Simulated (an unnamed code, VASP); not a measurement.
# One calculation of NaCl, two programs

```
Na Cl
1.0
     0.00000    2.91481    2.76309
     2.91481    0.00000    2.76309
     2.91481    2.91481    0.00000
Na Cl
1 1
Direct
  0.00000 0.00000 0.00000
  0.50000 0.50000 0.50000
```

Change from the starting cell: epitaxial_xy strain +4.0%.

Alike in both runs: task single point; functional PBE; k mesh 8 × 8 × 8; occupations fermi-dirac, width 0.02 eV; no spin polarisation.

|  | VASP | unnamed code |
| --- | --- | --- |
| version | VASP 6.6.1 | unnamed code |
| potentials or method | VASP PAW PBE potentials, release 64 (Na_pv, Cl) | plane waves, PAW |
| plane-wave cutoff (eV) | 520 | 420 |
| valence electrons in the cell | 14 | 16 |

VASP gave:

```
gap on the k mesh at the Fermi level (eV)                     : 4.92
pressure (GPa)                                                : -0.2
traceless stress, the component that is largest in VASP (GPa) : 1.29
```

Q: Estimate the unnamed code's values.

A: gap on the k mesh at the Fermi level (eV): 4.92; pressure (GPa): -0.2; traceless stress, the component that is largest in VASP (GPa): 1.28.

VASP's potentials hold 14 valence electrons a cell and the unnamed code's 16, so a difference there can come from the potentials and not from the codes.

Time and hardware:

|  | VASP | unnamed code |
| --- | --- | --- |
| wall time | not given | 1.3 s |
| run on | 1 core | 2 threads |
| processor | AMD EPYC 9R45 (Zen 5) | AMD EPYC 7R13 (Zen 3) |
| launch command | `mpirun -np 1 vasp_std > vasp.out` | `dft run input.yaml --threads 2 --pin off --max-ram 29491MiB --backend cpu --events-out ev --progress --plain --runs-dir out` |

Each time is that of a single run on a shared host, so it is rough. A run may also have computed things that aren't shown. The unnamed code was a development build. These times show the scale of the cost.
